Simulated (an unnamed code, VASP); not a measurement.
# Two plane-wave programs on Si2Ni

```xyz
3
Lattice="0.0000 2.6932 2.6932 2.6932 0.0000 2.6932 2.6932 2.6932 0.0000" Properties=species:S:1:pos:R:3 pbc="T T T"
Si    1.3466    1.3466    1.3466
Si    4.0397    4.0397    4.0397
Ni    0.0000    0.0000    0.0000
```

Alike in both runs: task relaxation of cell and atoms; functional PBE; k mesh 14 × 14 × 14; occupations gaussian, width 0.1 eV; no spin polarisation.

|  | VASP | unnamed code |
| --- | --- | --- |
| version | VASP 6.6.1 | unnamed code |
| potentials or method | VASP PAW PBE potentials, release 64 (Si, Ni) | scalar-relativistic, plane waves, PAW |
| plane-wave cutoff (eV) | 600 | 420 |
| valence electrons in the cell | 18 | 26 |

|  | VASP | unnamed code | unnamed code less VASP |
| --- | --- | --- | --- |
| gap on the k mesh at the Fermi level, each at its own relaxed structure (eV) | none | none | - |
| relaxed volume (Å³/atom) | 13.46 | 13.47 | +0.003 |
| relaxed length of the cell vector where the two differ most in proportion (Å) | 3.851 | 3.851 | +0.0003 |

A gap of «none» marks a metal or a gap that the smearing closes. VASP's potentials hold 18 valence electrons a cell and the unnamed code's 26, so a difference there can come from the potentials and not from the codes.

How long it took:

|  | VASP | unnamed code |
| --- | --- | --- |
| wall time | not given | 9.9 s |
| run on | 1 core | 1 thread |
| processor | AMD EPYC 9R14 (Zen 4) | Intel Xeon 6975P-C (Granite Rapids) |
| launch command | `mpirun -np 1 vasp_std > vasp.out` | `dft run input.yaml --threads 1 --pin off --max-ram 2560MiB --backend cpu --events-out ev --progress --plain --runs-dir out` |

Each run was timed once on a shared host, so it is rough. The unnamed code's time covers its whole relaxation, of 5 steps. The unnamed code was a development build. These times show the scale of the cost.
